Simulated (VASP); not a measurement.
A run of VASP 6.6.1:

File INCAR:

```
SYSTEM = Ca4As
PREC = Accurate ; ENCUT = 520
EDIFF = 1E-7 ; ISMEAR = 0
SIGMA = 0.1 ; LREAL = .False.
LASPH = .True. ; NELM = 60
ALGO = Normal ; ISIF = 2
LWAVE = .False. ; LCHARG = .False.
GGA = PE ; NBANDS = 30
```

File KPOINTS:

```
Automatic mesh
0
Gamma
  4 4 4
  0 0 0
```

Contents of POSCAR:

```
Ca4As
1.0
    5.9714866000      0.0000000000      0.0000000000
    0.0000000000      5.9714866000      0.0000000000
    0.0000000000      0.0000000000      5.9714866000
Ca As
4 1
Direct
    0.2500000000      0.2500000000      0.2500000000
    0.7500000000      0.7500000000      0.2500000000
    0.7500000000      0.2500000000      0.7500000000
    0.2500000000      0.7500000000      0.7500000000
    0.0000000000      0.0000000000      0.0000000000
```

Potentials or basis: VASP PAW PBE potentials, release 64 (Ca_sv, As).

The run is started by

```bash
$ cat potpaw_PBE.64/Ca_sv/POTCAR potpaw_PBE.64/As/POTCAR > POTCAR
$ mpirun -np 1 vasp_std > vasp.out
```

Hardware: 1 thread of Intel Xeon 8259CL (shared host).

Problem. How long does it take, and how much memory?

Solution. Run time: 2.4 min on 1 thread of Intel Xeon 8259CL, on a shared host, peak memory 0.31 GiB. Counts: scf iterations 19, k points 10.
